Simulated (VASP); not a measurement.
**HfC: single point with PBEsol**

The system is HfC.

```xyz
2
Lattice="3.2282 0.0000 0.0000 -1.6141 2.7957 0.0000 0.0000 0.0000 2.8983" Properties=species:S:1:pos:R:3 pbc="T T T"
Hf    0.0000    0.0000    0.0000
C     1.6141    0.9319    1.4491
```

```
Program             : VASP 6.6.1
Task                : single point
Functional          : PBEsol
Potentials or basis : VASP PAW PBE potentials, release 64 (Hf_pv, C)
Cutoff              : 520 eV
k mesh              : 12 × 12 × 10
Occupations         : gaussian, width 0.05 eV
Spin                : no spin polarisation
```

| Item | Value |
| --- | --- |
| Pressure | -4.7 GPa |
| Band gap on the k mesh | zero (bands 7 and 8 overlap by 0.03 eV) |

Stress tensor (GPa, compression positive):
```
-4.51  0.00  0.00
 0.00 -4.51  0.00
 0.00  0.00 -5.00
```

Levels at points of the mesh, in eV from the Fermi level:
| k point | band 3 | band 4 | band 5 | band 6 | band 7 | band 8 | band 9 | band 10 | band 11 | band 12 |
| --- | --- | --- | --- | --- | --- | --- | --- | --- | --- | --- |
| (0.00, 0.00, 0.00) | -29.22 | -11.88 | -1.56 | -1.56 | -1.16 | 1.75 | 4.94 | 6.34 | 6.34 | 6.86 |
| (0.50, 0.00, 0.00) | -29.14 | -9.32 | -4.86 | -0.85 | -0.42 | 0.34 | 5.60 | 5.84 | 6.37 | 8.25 |
| (0.00, 0.00, 0.50) | -29.53 | -8.35 | -6.05 | -0.41 | -0.41 | 2.16 | 2.16 | 5.36 | 5.36 | 6.24 |
| (0.50, 0.00, 0.50) | -29.66 | -9.08 | -3.93 | -2.28 | -2.27 | 1.74 | 6.56 | 7.16 | 7.99 | 9.78 |

Wall time 19 s on 1 thread of Intel(R) Xeon(R) Platinum 8259CL CPU @ 2.50GHz (Skylake/Cascade Lake), on a shared host, peak memory 0.17 GiB.

Caveat: the cell stands under tension; the PAW data sets were made with another functional, which shifts forces and pressure a little; spin-orbit coupling is left out, which moves the levels of the heavy elements.
